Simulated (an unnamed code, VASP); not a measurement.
**BeCd2Te3 in VASP and in the unnamed code**

```
CELL_PARAMETERS angstrom
9.67601 0.00000 0.00000
-4.83800 8.37967 0.00000
0.00000 0.00000 3.26561
ATOMIC_POSITIONS crystal
Be 0.00000 0.00000 0.00000
Cd 0.33333 0.66667 0.50000
Cd 0.66667 0.33333 0.50000
Te 0.50000 0.00000 0.50000
Te 0.00000 0.50000 0.50000
Te 0.50000 0.50000 0.50000
```

Alike in both runs: task relaxation of cell and atoms; functional PBE; k mesh 3 × 3 × 6; occupations gaussian, width 0.1 eV; no spin polarisation.

|  | VASP | unnamed code |
| --- | --- | --- |
| version | VASP 6.6.1 | unnamed code |
| potentials or method | VASP PAW PBE potentials, release 64 (Be, Cd, Te) | scalar-relativistic, plane waves, PAW |
| plane-wave cutoff (eV) | 600 | 420 |
| valence electrons in the cell | 44 | 90 |

VASP gave:

```
gap on the k mesh at the Fermi level, each at its own relaxed structure (eV)  : none
relaxed volume (Å³/atom)                                                      : 45.06
relaxed length of the cell vector where the two differ most in proportion (Å) : 10.392
```

Q: Estimate the unnamed code's values.

A: gap on the k mesh at the Fermi level, each at its own relaxed structure (eV): none; relaxed volume (Å³/atom): 45.01; relaxed length of the cell vector where the two differ most in proportion (Å): 10.388.

A gap of «none» marks a metal or a gap that the smearing closes. VASP's potentials hold 44 valence electrons a cell and the unnamed code's 90, so a difference there can come from the potentials and not from the codes.

Neither program's run includes spin-orbit coupling.

Time and hardware:

- unnamed code: 165 s of wall time on 1 thread of an Intel Xeon at 2.5 GHz (Skylake/Cascade Lake), started by `dft run input.yaml --threads 1 --pin off --max-ram 2560MiB --backend cpu --events-out ev --progress --plain --runs-dir out`.

Each time is that of a single run on a host shared with other jobs, which can slow it. The unnamed code's time covers its whole relaxation, of 7 steps. The unnamed code was a development build.
